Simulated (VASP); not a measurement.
# RbCl (Fm-3m) in VASP: further runs

Runs on RbCl. Level: PBEsol. Tasks: single point.

All numbers are computed with VASP 6.6.1; they aren't measurements. Logs are shortened: lines on timing, memory, paths and dates and some standing lists are left out, and cuts for length are marked.

## Step 1: The cell of the first run

It takes space group Fm-3m (No. 225, cubic). The conventional cell has a = 6.528 Å, b = 6.528 Å, c = 6.528 Å, α = 90.00°, β = 90.00°, γ = 90.00°. Within 4.3 Å of Rb (site symmetry m-3m) lie 6 Cl at 3.26 Å. Within 4.3 Å of Cl (site symmetry m-3m) lie 6 Rb at 3.26 Å.

## Step 2: Single point, PBEsol (volume scaled by 0.96)

INCAR reads:

```
ALGO = Normal
EDIFF = 1E-6
ENCUT = 500
GGA = PS
GGA_COMPAT = False
ISIF = 2
ISMEAR = -1
LASPH = True
LCHARG = True
LELF = True
LREAL = False
LVHAR = True
LWAVE = False
NBANDS = 15
NELM = 120
PREC = Accurate
SIGMA = 0.02
```

KPOINTS reads:

```
k-points
0
Gamma
  8 8 8
```

POSCAR reads:

```
RbCl
1.0
    0.0000000000      3.2639895861      3.2639895861
    3.2639895861      0.0000000000      3.2639895861
    3.2639895861      3.2639895861      0.0000000000
Rb Cl
1 1
Direct
    0.0000000000      0.0000000000      0.0000000000
    0.5000000000      0.5000000000      0.5000000000
```

Potentials or basis: VASP PAW PBE potentials, release 64 (Rb_sv, Cl).

Started as:

```console
> cat potpaw_PBE.64/Rb_sv/POTCAR potpaw_PBE.64/Cl/POTCAR > POTCAR
> mpirun -np 1 vasp_std > vasp.out
```

OUTCAR:

```text
EDIFF = 1E-6
   ENCUT = 500
   GGA = PS
   ISIF = 2
   ISMEAR = -1
   LASPH = True
   LREAL = False
   NELM = 120
   PREC = Accurate

 ion  position               nearest neighbor table
   1  0.000  0.000  0.000-   2 3.26   2 3.26   2 3.26   2 3.26   2 3.26   2 3.26
   2  0.500  0.500  0.500-   1 3.26   1 3.26   1 3.26   1 3.26   1 3.26   1 3.26

  LATTYP: Found a face centered cubic cell.
 ALAT       =     6.5279791722

  Lattice vectors:

 A1 = (   0.0000000000,   3.2639895861,   3.2639895861)
 A2 = (   3.2639895861,   0.0000000000,   3.2639895861)
 A3 = (   3.2639895861,   3.2639895861,   0.0000000000)

Analysis of symmetry for initial positions (statically):
=====================================================================
 Subroutine PRICEL returns:
 Original cell was already a primitive cell.

 Routine SETGRP: Setting up the symmetry group for a
 face centered cubic supercell.

 Subroutine GETGRP returns: Found 48 space group operations
 (whereof 48 operations were pure point group operations)
 out of a pool of 48 trial point group operations.

The static configuration has the point symmetry O_h .

Analysis of symmetry for dynamics (positions and initial velocities):
=====================================================================
 Subroutine PRICEL returns:
 Original cell was already a primitive cell.

 Routine SETGRP: Setting up the symmetry group for a
 face centered cubic supercell.

 Subroutine GETGRP returns: Found 48 space group operations
 (whereof 48 operations were pure point group operations)
 out of a pool of 48 trial point group operations.

The dynamic configuration has the point symmetry O_h .

 Subroutine INISYM returns: Found 48 space group operations
 (whereof 48 operations are pure point group operations),
 and found     1 'primitive' translations

----------------------------------------------------------------------------------------

                                     Primitive cell

  volume of cell :      69.5467

  direct lattice vectors                    reciprocal lattice vectors
     0.000000000  3.263989586  3.263989586    -0.153186763  0.153186763  0.153186763
     3.263989586  0.000000000  3.263989586     0.153186763 -0.153186763  0.153186763
     3.263989586  3.263989586  0.000000000     0.153186763  0.153186763 -0.153186763

  length of vectors
     4.615978340  4.615978340  4.615978340     0.265327257  0.265327257  0.265327257

  position of ions in fractional coordinates (direct lattice)
     0.000000000  0.000000000  0.000000000
[... 83 lines left out ...]
   NFREE  =      0    steps in history (QN), initial steepest desc. (CG)
   ISIF   =      2    stress and relaxation
   ISYM   =      2    0-nonsym 1-usesym 2-fastsym
   POTIM  = 0.5000    time-step for ionic-motion
   TEBEG  =    0.0;   TEEND  =   0.0 temperature during run
   PSTRESS=    0.0 pullay stress
   NELECT =      16.0000    total number of electrons
   NUPDOWN=      -1.0000    fix difference up-down
   EMIN   =  10.00;   EMAX   =-10.00  energy-range for DOS
   EFERMI =   0.00;   METHOD = LEGACY
   ISMEAR =    -1;   SIGMA  =   0.02  broadening in eV -4-tet -1-fermi 0-gaus
   EFERMI_NEDOS =   21; number of points for ismear=-14 and -15
   IALGO  =     38    algorithm
   IMIX   =      4    mixing-type and parameters
     AMIX     =   0.40;   BMIX     =  1.00
     AMIX_MAG =   1.60;   BMIX_MAG =  1.00
  volume/ion in A,a.u.               =      34.77       234.66
  Fermi-wavevector in a.u.,A,eV,Ry     =   1.003127  1.895636 13.691059  1.006264
  Thomas-Fermi vector in A             =   2.135659
   LORBIT       =      0    0 simple, 1 ext, 2 COOP (PROOUT), +10 PAW based schemes
   GGA     = PS    functional components
   LHFCALC =     F    Hartree Fock is set to
   AEXX    =    0.0000 exact exchange contribution
   IVDW    =     0    specifies the selected vdW correction
   LEPSILON=     F    determine dielectric tensor
   LRPA    =     F    only Hartree local field effects (RPA)
 non-spin polarized calculation
  energy-cutoff  :      500.00
  volume of cell :       69.55
 maximum number of plane-waves:      1807
 NGX is ok and might be reduce to    36
   NGX = 17   NGY = 17   NGZ = 17

 number of electron      16.0000000 magnetization

 Free energy of the ion-electron system (eV)
  ---------------------------------------------------
  ext. energy  EPLUGINS =         0.00000000
  ---------------------------------------------------
  free energy    TOTEN  =        -6.89417490 eV

  energy without entropy =       -6.89417490  energy(sigma->0) =       -6.89417490

 E-fermi :  -1.4168     XC(G=0):  -7.6299

 val. band max:       -1.8591801754   @ k =   0.0000   0.0000   0.0000
 cond. band min:       3.0551906805   @ k =   0.0000   0.0000   0.0000
 fundamental gap:      4.9143708560
 Fermi energy:        -1.4168123653

 k-point     1 :       0.0000    0.0000    0.0000
  band No.  band energies     occupation
      1     -25.6790      2.00000
      2     -13.8508      2.00000
      3      -9.7390      2.00000
      4      -9.7390      2.00000
      5      -9.7390      2.00000
      6      -1.8592      2.00000
      7      -1.8592      2.00000
      8      -1.8592      2.00000
      9       3.0552      0.00000
     10       6.0573      0.00000
     11       6.0573      0.00000
     12       6.0573      0.00000
     13       7.0553      0.00000
     14       7.0553      0.00000
[... 401 lines left out ...]
      2     -13.8805      2.00000
      3      -9.8492      2.00000
      4      -9.8340      2.00000
      5      -9.7279      2.00000
      6      -2.5539      2.00000
      7      -2.1779      2.00000
      8      -2.1664      2.00000
      9       5.7910      0.00000
     10       5.9407      0.00000
     11       7.8839      0.00000
     12       8.0679      0.00000
     13       8.8870      0.00000
     14       9.9293      0.00000
     15       9.9992      0.00000

 [... further k-points ...]
[... 5 lines left out ...]
  --------------------------------------------------------------------------------------
  -------------------------------------------------------------------------------------
  Total        0.0570002      0.0570002      0.0570002      0.0000000      0.0000000      0.0000000
  in kB        1.3131397      1.3131397      1.3131397      0.0000000      0.0000000      0.0000000
  external PRESSURE =       1.3131397 kB  Pullay stress =       0.0000000 kB

 VOLUME and BASIS-vectors are now :
 -----------------------------------------------------------------------------
  energy-cutoff  :      500.00
  volume of cell :       69.55
      direct lattice vectors                 reciprocal lattice vectors
     0.000000000  3.263989586  3.263989586    -0.153186763  0.153186763  0.153186763
     3.263989586  0.000000000  3.263989586     0.153186763 -0.153186763  0.153186763
     3.263989586  3.263989586  0.000000000     0.153186763  0.153186763 -0.153186763

 POSITION                                       TOTAL-FORCE (eV/Angst)
 -----------------------------------------------------------------------------------
      0.00000      0.00000      0.00000        -0.000000      0.000000      0.000000
      3.26399      3.26399      3.26399         0.000000     -0.000000     -0.000000
 -----------------------------------------------------------------------------------
    total drift:                                0.000000      0.000000      0.000000

  FREE ENERGIE OF THE ION-ELECTRON SYSTEM (eV)
  ---------------------------------------------------
  free  energy   TOTEN  =        -6.8941748962 eV

  energy  without entropy=       -6.8941748962  energy(sigma->0) =       -6.89417490
```

It took 33 s on 1 thread of Intel Xeon 8259CL, shared host; peak memory 0.21 GiB.

Results:

```
Free energy            : -6.8942 eV
Pressure               : 0.1 GPa
Band gap on the k mesh : 4.91 eV, direct
```

Levels at points of the mesh, in eV from the valence-band top:
```csv
k point,band 6,band 7,band 8,band 9,band 10,band 11
"(0.00, 0.00, 0.00)",0.00,0.00,0.00,4.91,7.92,7.92
"(0.50, 0.00, 0.00)",-0.93,-0.37,-0.37,7.68,7.95,10.17
"(0.50, 0.50, 0.00)",-0.33,-0.10,-0.10,6.06,8.05,9.69
```

Caveat: the PAW data sets were made with another functional, which shifts forces and pressure a little.

(Continued in part 2 of 2.)
